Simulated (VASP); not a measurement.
# Sn3GeSe (R3m) in VASP: relaxation of cell and atoms with PBE

Aim: the relaxation of cell and atoms of Sn3GeSe with PBE.

Everything below comes from runs of VASP 6.6.1. Logs are shortened: lines on timing, memory, paths and dates and some standing lists are left out, and cuts for length are marked.

### 1 The cell of the first run

Symmetry: R3m, No. 160, trigonal system. The conventional cell has a = 6.543 Å, b = 6.543 Å, c = 13.853 Å, α = 90.00°, β = 90.00°, γ = 120.00°. Sn (site symmetry m) has 1 Ge at 2.79 Å and 2 Se at 2.85 to 3.14 Å and 4 Sn at 3.06 to 3.49 Å within 3.7 Å. Within 4.0 Å of Ge (site symmetry 3m) lie 3 Sn at 2.79 Å and 4 Se at 3.84 to 3.95 Å. Within 4.0 Å of Se (site symmetry 3m) lie 6 Sn at 2.85 to 3.14 Å and 4 Ge at 3.84 to 3.95 Å.

The cell was generated, and may not be a known phase.

### 2 Relaxation of cell and atoms, PBE

The input, INCAR:

```
SYSTEM = Sn3GeSe
ALGO = Normal
EDIFF = 1E-6
EDIFFG = -0.01
ENCUT = 600
GGA = PE
IBRION = 2
ISIF = 3
ISMEAR = 0
LASPH = .True.
LCHARG = .False.
LREAL = .False.
LWAVE = .False.
NELM = 60
NSW = 100
PREC = Accurate
SIGMA = 0.1
```

The input, KPOINTS:

```
k-points
0
Gamma
  6 6 6
  0 0 0
```

The input, POSCAR:

```
Sn3GeSe
1.0
    3.2713733811      1.8887283022      4.6177291005
   -3.2713733811      1.8887283022      4.6177291005
    0.0000000000     -3.7774566044      4.6177291005
Sn Ge Se
3 1 1
Direct
    0.4887767158      0.9557631270      0.4887767158
    0.4887767158      0.4887767158      0.9557631270
    0.9557631270      0.4887767158      0.4887767158
    0.1717573445      0.1717573445      0.1717573445
    0.4569561170      0.4569561170      0.4569561170
```

Potentials or basis: VASP PAW PBE potentials, release 64 (Sn_d, Ge_d, Se).

Run with:

```console
> cat potpaw_PBE.64/Sn_d/POTCAR potpaw_PBE.64/Ge_d/POTCAR potpaw_PBE.64/Se/POTCAR > POTCAR
> mpirun -np 1 vasp_std > vasp.out
```

OUTCAR:

```text
SYSTEM = Sn3GeSe
   EDIFF = 1E-6
   EDIFFG = -0.01
   ENCUT = 600
   GGA = PE
   IBRION = 2
   ISIF = 3
   ISMEAR = 0
   LASPH = .True.
   LREAL = .False.
   NELM = 60
   NSW = 100
   PREC = Accurate

 ion  position               nearest neighbor table
   1  0.489  0.956  0.489-   4 2.79   5 2.85   3 3.06   2 3.06   5 3.14   3 3.49   2 3.49
   2  0.489  0.489  0.956-   4 2.79   5 2.85   3 3.06   1 3.06   5 3.14   1 3.49   3 3.49
   3  0.956  0.489  0.489-   4 2.79   5 2.85   1 3.06   2 3.06   5 3.14   1 3.49   2 3.49
   4  0.172  0.172  0.172-   1 2.79   3 2.79   2 2.79
   5  0.457  0.457  0.457-   1 2.85   3 2.85   2 2.85   3 3.14   1 3.14   2 3.14

  LATTYP: Found a trigonal (rhomboedric) cell.
 ALAT       =     5.9659534396
 COS(alpha) =     0.3986455800

  Lattice vectors:

 A1 = (   3.2713733811,   1.8887283022,   4.6177291005)
 A2 = (  -3.2713733811,   1.8887283022,   4.6177291005)
 A3 = (   0.0000000000,  -3.7774566044,   4.6177291005)

Analysis of symmetry for initial positions (statically):
=====================================================================
 Subroutine PRICEL returns:
 Original cell was already a primitive cell.

 Routine SETGRP: Setting up the symmetry group for a
 trigonal (rhombohedral) supercell.

 Subroutine GETGRP returns: Found  6 space group operations
 (whereof  6 operations were pure point group operations)
 out of a pool of 12 trial point group operations.

The static configuration has the point symmetry C_3v.

Analysis of symmetry for dynamics (positions and initial velocities):
=====================================================================
 Subroutine PRICEL returns:
 Original cell was already a primitive cell.

 Routine SETGRP: Setting up the symmetry group for a
 trigonal (rhombohedral) supercell.

 Subroutine GETGRP returns: Found  6 space group operations
 (whereof  6 operations were pure point group operations)
 out of a pool of 12 trial point group operations.

The dynamic configuration has the point symmetry C_3v.

 Subroutine INISYM returns: Found  6 space group operations
 (whereof  6 operations are pure point group operations),
 and found     1 'primitive' translations

----------------------------------------------------------------------------------------

                                     Primitive cell

  volume of cell :     171.1904

  direct lattice vectors                    reciprocal lattice vectors
     3.271373381  1.888728302  4.617729101     0.152841006  0.088242796  0.072185554
    -3.271373381  1.888728302  4.617729101    -0.152841006  0.088242796  0.072185554
     0.000000000 -3.777456604  4.617729101     0.000000000 -0.176485592  0.072185554

  length of vectors
     5.965953440  5.965953440  5.965953440     0.190677525  0.190677525  0.190677525

  position of ions in fractional coordinates (direct lattice)
     0.488776716  0.955763127  0.488776716
     0.488776716  0.488776716  0.955763127
     0.955763127  0.488776716  0.488776716
     0.171757345  0.171757345  0.171757345
     0.456956117  0.456956117  0.456956117

  ion indices of the primitive-cell ions
   primitive index   ion index
                 1           1
                 2           2
                 3           3
                 4           4
                 5           5

----------------------------------------------------------------------------------------

 KPOINTS: k-points

Automatic generation of k-mesh.
 Grid dimensions read from file:
 generate k-points for:    6    6    6
[... 69 lines left out ...]
   NFREE  =      1    steps in history (QN), initial steepest desc. (CG)
   ISIF   =      3    stress and relaxation
   ISYM   =      2    0-nonsym 1-usesym 2-fastsym
   POTIM  = 0.5000    time-step for ionic-motion
   TEBEG  =    0.0;   TEEND  =   0.0 temperature during run
   PSTRESS=    0.0 pullay stress
   NELECT =      62.0000    total number of electrons
   NUPDOWN=      -1.0000    fix difference up-down
   EMIN   =  10.00;   EMAX   =-10.00  energy-range for DOS
   EFERMI =   0.00;   METHOD = LEGACY
   ISMEAR =     0;   SIGMA  =   0.10  broadening in eV -4-tet -1-fermi 0-gaus
   EFERMI_NEDOS =   21; number of points for ismear=-14 and -15
   IALGO  =     38    algorithm
   IMIX   =      4    mixing-type and parameters
     AMIX     =   0.40;   BMIX     =  1.00
     AMIX_MAG =   1.60;   BMIX_MAG =  1.00
  volume/ion in A,a.u.               =      34.24       231.05
  Fermi-wavevector in a.u.,A,eV,Ry     =   1.166932  2.205182 18.527472  1.361731
  Thomas-Fermi vector in A             =   2.303439
   LORBIT       =      0    0 simple, 1 ext, 2 COOP (PROOUT), +10 PAW based schemes
   GGA     = PE    functional components
   LHFCALC =     F    Hartree Fock is set to
   AEXX    =    0.0000 exact exchange contribution
   IVDW    =     0    specifies the selected vdW correction
   LEPSILON=     F    determine dielectric tensor
   LRPA    =     F    only Hartree local field effects (RPA)
 conjugate gradient relaxation of ions
 non-spin polarized calculation
 Gauss-broadening in eV      SIGMA  =   0.10
  energy-cutoff  :      600.00
  volume of cell :      171.19
 maximum number of plane-waves:      5738
   NGX = 23   NGY = 23   NGZ = 23

--------------------------------------- Ionic step        1  -------------------------------------------

 number of electron      61.9999991 magnetization

 Free energy of the ion-electron system (eV)
  ---------------------------------------------------
  ext. energy  EPLUGINS =         0.00000000
  ---------------------------------------------------
  free energy    TOTEN  =       -18.59530114 eV

  energy without entropy =      -18.58995640  energy(sigma->0) =      -18.59262877

------------------------ aborting loop because EDIFF is reached ----------------------------------------

  FORCE on cell =-STRESS in cart. coord.  units (eV):
  Direction    XX          YY          ZZ          XY          YZ          ZX
  --------------------------------------------------------------------------------------
  -------------------------------------------------------------------------------------
  Total        0.0672367      0.0672367      0.0147522     -0.0000000     -0.0000000      0.0000000
  in kB        0.6292709      0.6292709      0.1380668     -0.0000000     -0.0000000      0.0000000
  external PRESSURE =       0.4655362 kB  Pullay stress =       0.0000000 kB

 VOLUME and BASIS-vectors are now :
 -----------------------------------------------------------------------------
  energy-cutoff  :      600.00
  volume of cell :      171.19
      direct lattice vectors                 reciprocal lattice vectors
     3.271373381  1.888728302  4.617729101     0.152841006  0.088242796  0.072185554
    -3.271373381  1.888728302  4.617729101    -0.152841006  0.088242796  0.072185554
     0.000000000 -3.777456604  4.617729101     0.000000000 -0.176485592  0.072185554

 POSITION                                       TOTAL-FORCE (eV/Angst)
 -----------------------------------------------------------------------------------
     -1.52769      0.88201      8.92753        -0.003559      0.002055      0.000806
      0.00000     -1.76402      8.92753        -0.000000     -0.004109      0.000806
      1.52769      0.88201      8.92753         0.003559      0.002055      0.000806
      0.00000      0.00000      2.37939        -0.000000      0.000000     -0.006344
      0.00000      0.00000      6.33030        -0.000000      0.000000      0.003925
 -----------------------------------------------------------------------------------
    total drift:                               -0.000000     -0.000000     -0.001932

  FREE ENERGIE OF THE ION-ELECTRON SYSTEM (eV)
  ---------------------------------------------------
  free  energy   TOTEN  =       -18.5953011362 eV

  energy  without entropy=      -18.5899563961  energy(sigma->0) =      -18.59262877

--------------------------------------- Ionic step        2  -------------------------------------------

 number of electron      61.9999991 magnetization

 Free energy of the ion-electron system (eV)
  ---------------------------------------------------
  ext. energy  EPLUGINS =         0.00000000
  ---------------------------------------------------
  free energy    TOTEN  =       -18.59535660 eV

  energy without entropy =      -18.58995606  energy(sigma->0) =      -18.59265633

 E-fermi :   4.0311     XC(G=0):  -8.4907

 val. band max:        3.8950337979   @ k =  -0.1667   0.5000   0.1667
 cond. band min:       4.0450039876   @ k =   0.5000   0.5000   0.0000
 fundamental gap:      0.1499701898
 Fermi energy:         4.0310911227

 k-point     1 :       0.0000    0.0000    0.0000
  band No.  band energies     occupation
      1     -20.3361      2.00000
      2     -20.3361      2.00000
      3     -20.3214      2.00000
      4     -20.3214      2.00000
      5     -20.3111      2.00000
      6     -17.6787      2.00000
[... 949 lines left out ...]
     36       6.9417      0.00000
     37       7.3782      0.00000

 [... further k-points ...]

------------------------ aborting loop because EDIFF is reached ----------------------------------------

  FORCE on cell =-STRESS in cart. coord.  units (eV):
  Direction    XX          YY          ZZ          XY          YZ          ZX
  --------------------------------------------------------------------------------------
  -------------------------------------------------------------------------------------
  Total        0.0239161      0.0239161     -0.0250637      0.0000000     -0.0000000      0.0000000
  in kB        0.2235098      0.2235098     -0.2342351      0.0000000     -0.0000000      0.0000000
  external PRESSURE =       0.0709281 kB  Pullay stress =       0.0000000 kB

 VOLUME and BASIS-vectors are now :
 -----------------------------------------------------------------------------
  energy-cutoff  :      600.00
  volume of cell :      171.44
      direct lattice vectors                 reciprocal lattice vectors
     3.273495637  1.889953587  4.618386376     0.152741917  0.088185587  0.072175281
    -3.273495637  1.889953587  4.618386376    -0.152741917  0.088185587  0.072175281
     0.000000000 -3.779907174  4.618386376     0.000000000 -0.176371174  0.072175281

 POSITION                                       TOTAL-FORCE (eV/Angst)
 -----------------------------------------------------------------------------------
     -1.52885      0.88268      8.92884        -0.002426      0.001400     -0.001128
      0.00000     -1.76536      8.92884         0.000000     -0.002801     -0.001128
      1.52885      0.88268      8.92884         0.002426      0.001400     -0.001128
      0.00000      0.00000      2.37942         0.000000     -0.000000      0.003128
      0.00000      0.00000      6.33139        -0.000000     -0.000000      0.000256
 -----------------------------------------------------------------------------------
    total drift:                                0.000000     -0.000000     -0.001471

  FREE ENERGIE OF THE ION-ELECTRON SYSTEM (eV)
  ---------------------------------------------------
  free  energy   TOTEN  =       -18.5953566021 eV

  energy  without entropy=      -18.5899560585  energy(sigma->0) =      -18.59265633

 reached required accuracy - stopping structural energy minimisation
```

Run time: 12 min. Hardware: 1 thread of Oxide Virtual Turin-like, shared host; peak memory 0.46 GiB.

What came out:

```yaml
Free_energy: -18.5954 eV
Relaxed_volume: 34.29 Å³/atom
Relaxed_cell: a = 5.968 Å, b = 5.968 Å, c = 5.968 Å, α = 66.53°, β = 66.53°, γ = 66.53°
Space_group_after_relaxing_to_0.1_Å: R3m (No. 160)
Energy_gained_by_relaxing: 0.0 meV/atom
Ionic_steps: 2
Pressure_after_relaxing: 0.0 GPa
Largest_force_after_relaxing: 0.003 eV/Å
Band_gap_on_the_k_mesh: zero (filled and empty bands touch)
```

Forces in eV/Å, atoms in the order of the input:
```
Sn  -0.002  0.001 -0.001
Sn   0.000 -0.003 -0.001
Sn   0.002  0.001 -0.001
Ge   0.000  0.000  0.003
Se   0.000  0.000  0.000
```

Final structure:
```yaml
crystal:
  lattice:
    - [3.27350, 1.88995, 4.61839]
    - [-3.27350, 1.88995, 4.61839]
    - [0.00000, -3.77991, 4.61839]
  atoms:
    - { symbol: Sn, position: [0.48876, 0.95580, 0.48876] }
    - { symbol: Sn, position: [0.48876, 0.48876, 0.95580] }
    - { symbol: Sn, position: [0.95580, 0.48876, 0.48876] }
    - { symbol: Ge, position: [0.17174, 0.17174, 0.17174] }
    - { symbol: Se, position: [0.45697, 0.45697, 0.45697] }
```

Caveat: spin-orbit coupling is left out, which moves the levels of the heavy elements.

The gap in the log of VASP goes by the Fermi energy; the results here count the filled bands.